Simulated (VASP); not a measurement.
# TiH5: relaxation of cell and atoms with PBE

The system is TiH5.

```
Ti H
1.0
     3.12025    0.00000    0.00000
    -1.56013    2.70222    0.00000
     0.00000    0.00000    7.02277
Ti H
1 5
Cartesian
  0.0000 0.0000 3.5114
  1.5601 0.0000 0.0000
  -0.7801 1.3511 0.0000
  0.7801 1.3511 0.0000
  0.0000 0.0000 1.2193
  0.0000 0.0000 5.8035
```

The cell was generated, and may not be a known phase.

| Item | Value |
| --- | --- |
| Program | VASP 6.6.1 |
| Task | relaxation of cell and atoms |
| Functional | PBE |
| Potentials or basis | VASP PAW PBE potentials, release 64 (Ti_sv, H) |
| Cutoff | 500 eV |
| k mesh | 6 × 6 × 3 |
| Occupations | gaussian, width 0.2 eV |
| Spin | no spin polarisation |
| Dipole correction | no |
| Further INCAR settings | ALGO = Normal; EDIFF = 1e-07; IBRION = 2; EDIFFG = -0.08; NSW = 36; ISIF = 3 |

```yaml
Relaxed_volume: 7.36 Å³/atom
Relaxed_cell: a = 2.605 Å, b = 2.605 Å, c = 7.512 Å, α = 90.00°, β = 90.00°, γ = 120.00°
Space_group_after_relaxing_to_0.1_Å: P6/mmm (No. 191)
Energy_gained_by_relaxing: 383.3 meV/atom
Ionic_steps: 12
Pressure_after_relaxing: 0.2 GPa
Largest_force_after_relaxing: 0.054 eV/Å
Band_gap_on_the_k_mesh: zero (an odd number of electrons rules out a gap without spin polarisation)
```

Forces on the atoms (eV/Å):
```
Ti   0.000  0.000  0.000
H    0.000  0.000  0.000
H    0.000  0.000  0.000
H    0.000  0.000  0.000
H    0.000  0.000  0.054
H    0.000  0.000 -0.054
```

Stress tensor (GPa, compression positive):
```
 0.56  0.00  0.00
 0.00  0.56  0.00
 0.00  0.00 -0.46
```

The path:
| step | energy change (eV) | largest force (eV/Å) | pressure (GPa) | volume (Å³) |
| --- | --- | --- | --- | --- |
| 1 | 0.0000 | 1.4380 | -16.47 | 59.21 |
| 2 | -0.9897 | 1.3461 | -13.89 | 50.94 |
| 3 | -1.8155 | 0.7426 | -3.83 | 40.88 |
| 4 | -1.8583 | 0.2065 | 4.69 | 36.99 |
| 5 | -1.8717 | 0.4077 | 1.50 | 38.24 |
| 6 | -1.9911 | 0.4696 | 2.08 | 38.03 |
| 7 | -2.0956 | 0.5882 | 5.72 | 37.29 |
| 8 | -2.1804 | 0.4372 | 4.42 | 38.61 |
| 9 | -2.2822 | 0.1535 | 3.11 | 42.09 |
| 10 | -2.2829 | 0.2441 | 3.06 | 42.57 |
| 11 | -2.2988 | 0.1271 | -0.48 | 44.58 |
| 12 | -2.3000 | 0.0536 | 0.22 | 44.15 |

Final structure:
```xyz
6
Lattice="2.6050 0.0000 0.0000 -1.3025 2.2560 0.0000 0.0000 0.0000 7.5124" Properties=species:S:1:pos:R:3 pbc="T T T"
Ti    1.3025    2.2560    3.7562
H     0.0000    2.2560    0.0000
H     1.9537    1.1280    0.0000
H     0.6512    1.1280    0.0000
H     0.0000    0.0000    1.9559
H     0.0000    0.0000    5.5565
```

Levels at points of the mesh, in eV from the Fermi level:
| k point | band 6 | band 7 | band 8 | band 9 | band 10 | band 11 |
| --- | --- | --- | --- | --- | --- | --- |
| (0.00, 0.00, 0.00) | -5.49 | -4.35 | -2.43 | 1.40 | 1.40 | 3.95 |
| (0.50, 0.00, 0.00) | -3.28 | -2.07 | -0.92 | -0.73 | -0.13 | 3.18 |

Wall time 2.5 min on 1 thread of Intel(R) Xeon(R) Processor (Emerald Rapids), with other jobs on the host, peak memory 0.19 GiB.

Caveat: the k points lie up to 0.46 Å⁻¹ apart in the final cell, too coarse for converged energies and pressures of a metal; the volume moved by over 15 % at a fixed basis, so the end points are rough; an odd number of electrons without spin polarisation forces a metal; a magnetic or distorted state may lie lower; the relaxation stopped at a loose force limit of 0.08 eV/Å, so its end isn't a converged minimum.
